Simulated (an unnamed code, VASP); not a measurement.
# Si in VASP and in the unnamed code

```
CELL_PARAMETERS angstrom
4.02919 0.00000 0.00000
-2.01460 3.48938 0.00000
0.00000 0.00000 5.59856
ATOMIC_POSITIONS crystal
Si 0.33333 0.66667 0.06304
Si 0.66667 0.33333 0.56304
Si 0.33333 0.66667 0.43696
Si 0.66667 0.33333 0.93696
```

Alike in both runs: task single point; functional LDA; k mesh 12 × 12 × 6; occupations gaussian, width 0.03 eV; no spin polarisation.

```csv
,VASP,unnamed code
version,VASP 6.6.1,unnamed code
potentials or method,"VASP PAW LDA potentials, release 64 (Si), cutoff 520 eV","scalar-relativistic, plane waves, PAW"
valence electrons in the cell,16,16
```

|  | VASP | unnamed code | unnamed code less VASP |
| --- | --- | --- | --- |
| gap on the k mesh at the Fermi level (eV) | none | none | - |
| pressure (GPa) | 5.0 | 5.0 | -0.03 |
| traceless stress, the component that is largest in VASP (GPa) | 33.05 | 33.01 | -0.045 |
| rms of the force components (eV/Å) | 1.858 | 1.860 | +0.0026 |

LDA's correlation is that of Perdew and Zunger in VASP and of Perdew and Wang (1992) in the unnamed code. Atom by atom the forces differ by 0.003 eV/Å (rms over components). A gap of «none» marks a metal or a gap that the smearing closes.

Time and hardware:

|  | VASP | unnamed code |
| --- | --- | --- |
| wall time | not given | 4.3 s |
| run on | 1 core | 2 threads |
| processor | Intel Xeon 6975P-C | Arm Neoverse N1 |
| launch command | `mpirun -np 1 vasp_std > vasp.out` | `dft run input.yaml --threads 2 --pin off --max-ram 4096MiB --backend cpu --events-out ev --progress --plain --runs-dir out` |

Each run was timed once on a shared host, so it is rough. A run may also have computed things that aren't shown. The unnamed code was a development build. These times show the scale of the cost.
